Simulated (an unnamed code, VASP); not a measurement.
## Two plane-wave programs on SbTe2O3

```
Sb Te O
1.0
    -2.38493    2.38493    4.58030
     2.38493   -2.38493    4.58030
     2.38493    2.38493   -4.58030
Sb Te O
1 2 3
Direct
  0.50000 0.50000 0.00000
  0.75000 0.25000 0.50000
  0.25000 0.75000 0.50000
  0.50000 0.00000 0.50000
  0.00000 0.50000 0.50000
  0.00000 0.00000 0.00000
```

Alike in both runs: functional PBE; k mesh 12 × 12 × 12; occupations gaussian, width 0.1 eV; no spin polarisation.

The unnamed code relaxed the structure, and its values are those at the end. VASP's run is a single point on that final structure, the one shown.

|  | VASP | unnamed code |
| --- | --- | --- |
| version | VASP 6.6.1 | unnamed code |
| potentials or method | VASP PAW PBE potentials, release 64 (Sb, Te, O) | scalar-relativistic, plane waves, PAW |
| plane-wave cutoff (eV) | 520 | 420 |
| valence electrons in the cell | 35 | 65 |

The unnamed code gave:

- gap on the k mesh at the Fermi level (eV): none
- pressure (GPa): 0.0

Task: Which values does VASP return?

Result: gap on the k mesh at the Fermi level (eV): none; pressure (GPa): -0.5.

A gap of «none» marks a metal or a gap that the smearing closes. The functional is the same, so the differences come from potentials, cutoffs and numerics. VASP's potentials hold 35 valence electrons a cell and the unnamed code's 65, so a difference there can come from the potentials and not from the codes.

Spin-orbit coupling is off throughout.

How long it took:

- unnamed code: 7.1 min of wall time on 1 thread of an Intel Xeon at 2.5 GHz (Skylake/Cascade Lake), started by `dft run input.yaml --threads 1 --pin off --max-ram 2560MiB --backend cpu --events-out ev --progress --plain --runs-dir out`.

Each time is that of a single run on a host shared with other jobs, which can slow it. The unnamed code's time covers its whole relaxation, of 5 steps. The unnamed code was a development build.
